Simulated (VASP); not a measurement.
GaAs:

```xyz
2
Lattice="0.0000 2.8751 2.8751 2.8751 0.0000 2.8751 2.8751 2.8751 0.0000" Properties=species:S:1:pos:R:3 pbc="T T T"
Ga    0.0000    0.0000    0.0000
As    4.3126    4.3126    4.3126
```

- Program: VASP 6.6.1
- Task: relaxation of cell and atoms
- Functional: LDA
- Potentials or basis: VASP PAW LDA potentials, release 64 (Ga_d, As)
- Cutoff: 500 eV
- k mesh: 12 × 12 × 12
- Occupations: tetrahedron
- Spin: no spin polarisation

At the start: pressure -4.6 GPa; volume 23.77 Å³/atom.

How do energy, volume and symmetry change on relaxing?

Over 3 steps the energy falls by 25.8 meV/atom and the volume is 22.08 Å³/atom (-7.1 %); space group F-43m (No. 216, to 0.1 Å) before and after.

Step by step:
```
step  energy change (eV)  largest force (eV/Å)  pressure (GPa)  volume (Å³)
   1              0.0000                0.0000           -4.56        47.53
   2             -0.0444                0.0000            2.06        43.03
   3             -0.0516                0.0000            0.01        44.16
```

Final structure:
```
Ga As
1.0
     0.00000    2.80547    2.80547
     2.80547    0.00000    2.80547
     2.80547    2.80547    0.00000
Ga As
1 1
Cartesian
  0.0000 0.0000 0.0000
  4.2082 4.2082 4.2082
```

The LDA cell relaxation behind this (2 atoms in its input) needed 82 s on one MPI rank of Intel Xeon 8481C. The command was `mpirun -np 1 vasp_std > vasp.out`. The host was shared, so the time is rough.
